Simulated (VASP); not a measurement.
SrB:

```
CELL_PARAMETERS angstrom
3.45051 0.00000 0.00000
0.00000 3.45051 0.00000
0.00000 0.00000 3.56310
ATOMIC_POSITIONS crystal
Sr 0.50000 0.50000 0.50000
B 0.00000 0.00000 0.00000
```

The cell was generated, and may not be a known phase.

| Quantity | Value |
| --- | --- |
| Program | VASP 6.6.1 |
| Task | relaxation of cell and atoms |
| Functional | PBE |
| Potentials or basis | VASP PAW PBE potentials, release 64 (Sr_sv, B) |
| Cutoff | 600 eV |
| k mesh | 6 × 6 × 6 |
| Occupations | gaussian, width 0.1 eV |
| Spin | no spin polarisation |

At the start: pressure 1.0 GPa; volume 21.21 Å³/atom.

Where does the relaxation end?

Over 5 steps the energy falls by 3.8 meV/atom and the volume is 21.73 Å³/atom (+2.5 %); space group P4/mmm (No. 123, to 0.1 Å) before, Pm-3m (No. 221, to 0.1 Å).

Step by step:
```
step  energy change (eV)  largest force (eV/Å)  pressure (GPa)  volume (Å³)
   1              0.0000                0.0000            1.03        42.42
   2             -0.0053                0.0000            0.15        43.27
   3             -0.0060                0.0000           -0.30        43.72
   4             -0.0071                0.0000           -0.19        43.61
   5             -0.0076                0.0000           -0.05        43.47
```

Final structure:
```
Sr B
1.0
     3.51637    0.00000    0.00000
     0.00000    3.51637    0.00000
     0.00000    0.00000    3.51546
Sr B
1 1
Direct
  0.50000 0.50000 0.50000
  0.00000 0.00000 0.00000
```

Caveat: an odd number of electrons without spin polarisation forces a metal; a magnetic or distorted state may lie lower.

Time and hardware: the PBE cell relaxation behind this (2 atoms in its input) took 28 s of wall time on one MPI rank of Intel Xeon 6975P-C (Granite Rapids). Launch command: `mpirun -np 1 vasp_std > vasp.out`. The host was shared with other jobs.
